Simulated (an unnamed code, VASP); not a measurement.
# One calculation of MgZrC, two programs

```
Mg Zr C
1.0
     3.40631    0.00000    0.00000
     0.00000    5.39082    0.00000
     0.00000    0.00000    5.33026
Mg Zr C
2 2 2
Cartesian
  1.7032 3.1613 2.2936
  0.0000 2.2296 4.9587
  1.7032 4.9540 4.7375
  0.0000 0.4368 2.0723
  1.7032 1.3020 0.9646
  0.0000 4.0889 3.6297
```

Change from the starting cell: the structure that the rattled cell fell into.

Alike in both runs: task relaxation of cell and atoms; functional PBE; k mesh 6 × 4 × 4; occupations gaussian, width 0.1 eV; no spin polarisation.

|  | VASP | unnamed code |
| --- | --- | --- |
| version | VASP 6.6.1 | unnamed code |
| potentials or method | VASP PAW PBE potentials, release 64 (Mg, Zr_sv, C), cutoff 600 eV | scalar-relativistic, plane waves, PAW |
| valence electrons in the cell | 36 | 52 |

```tsv
	VASP	unnamed code	unnamed code less VASP
gap on the k mesh at the Fermi level, each at its own relaxed structure (eV)	none	none	-
relaxed volume (Å³/atom)	16.31	16.31	0.000
relaxed length of the cell vector where the two differ most (Å)	5.330	5.330	0.0000
```

A gap of «none» marks a metal or a gap that the smearing closes. VASP's potentials hold 36 valence electrons a cell and the unnamed code's 52, so a difference there can come from the potentials and not from the codes.

Noted on VASP's run: the relaxation stopped at its first step, so nothing moved.

Run times:

|  | VASP | unnamed code |
| --- | --- | --- |
| wall time | not given | 20 s |
| run on | 1 core | 1 thread |
| processor | Intel Xeon 6975P-C (Granite Rapids) | Arm Neoverse V1 |
| launch command | `mpirun -np 1 vasp_std > vasp.out` | `dft run input.yaml --threads 1 --pin off --max-ram 2560MiB --backend cpu --events-out ev --progress --plain --runs-dir out` |

Each run was timed once on a host shared with other jobs, which can slow it. The unnamed code's time covers its whole relaxation, of 2 steps. The unnamed code was a development build.
